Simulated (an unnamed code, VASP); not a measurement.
# One calculation of WSe2, two programs

The input INCAR:

```
ALGO = Normal
EDIFF = 1E-7
ENCUT = 520
GGA = PS
ISIF = 2
ISMEAR = 0
LASPH = T
LCHARG = F
LREAL = F
LWAVE = F
NBANDS = 20
NELM = 60
PREC = Accurate
SIGMA = 0.05
```

The input KPOINTS:

```
k-points
0
Gamma
  12 12 2
```

The input POSCAR:

```
WSe2
1.0
    3.2702526784      0.0000000000      0.0000000000
   -1.6351263392      2.8321218963      0.0000000000
    0.0000000000      0.0000000000     16.6612169706
W Se
1 2
Direct
    0.0000000000      0.0000000000      0.0000000000
    0.3300297370      0.6600594740      0.0994042361
    0.3333333333      0.6666666667      0.8996007279
```

Input for the unnamed code:

```yaml
crystal:
  lattice:
    - [3.2702526784, 0.0, 0.0]
    - [-1.6351263392, 2.8321218963, 0.0]
    - [0.0, 0.0, 16.6612169706]
  atoms:
    - { symbol: W, position: [0.0, 0.0, 0.0] }
    - { symbol: Se, position: [0.330029737, 0.660059474, 0.0994042361] }
    - { symbol: Se, position: [0.3333333333, 0.6666666667, 0.8996007279] }
basis:
  ecutwfc: 420
kpoints:
  mp_grid: { grid: [12, 12, 2] }
hamiltonian:
  xc: pbesol
scf:
  occupations: { method: gaussian, width: 0.05 }
output:
  forces: true
  stress: true
  eigenvalues: true
```

Alike in both runs: task single point; functional PBEsol; k mesh 12 × 12 × 2; occupations gaussian, width 0.05 eV; no spin polarisation.

|  | VASP | unnamed code |
| --- | --- | --- |
| version | VASP 6.6.1 | unnamed code |
| potentials or method | VASP PAW PBE potentials, release 64 (W_sv, Se) | scalar-relativistic, plane waves, PAW |
| plane-wave cutoff (eV) | 520 | 420 |
| valence electrons in the cell | 26 | 46 |

|  | VASP | unnamed code | unnamed code less VASP |
| --- | --- | --- | --- |
| gap on the k mesh at the Fermi level (eV) | 1.67 | 1.67 | +0.003 |
| least direct gap on the mesh (eV) | 1.67 | 1.67 | +0.003 |
| rms of the force components (eV/Å) | 0.170 | 0.153 | -0.0167 |

VASP's potentials were made for PBE, not for PBEsol. Atom by atom the forces differ by 0.030 eV/Å (rms over components). With one functional, cell and mesh, what is left measures potentials, basis and numerics. VASP's potentials hold 26 valence electrons a cell and the unnamed code's 46, so a difference there can come from the potentials and not from the codes.

Neither program's run includes spin-orbit coupling.

Time and hardware:

- unnamed code: 41 s of wall time on 1 thread of an Intel Xeon at 2.5 GHz (Skylake/Cascade Lake), started by `dft run input.yaml --threads 1 --pin off --max-ram 2560MiB --backend cpu --events-out ev --progress --plain --runs-dir out`.

Each time is that of a single run on a shared host, so it is rough. A time includes anything else that the run computed. The unnamed code was a development build.
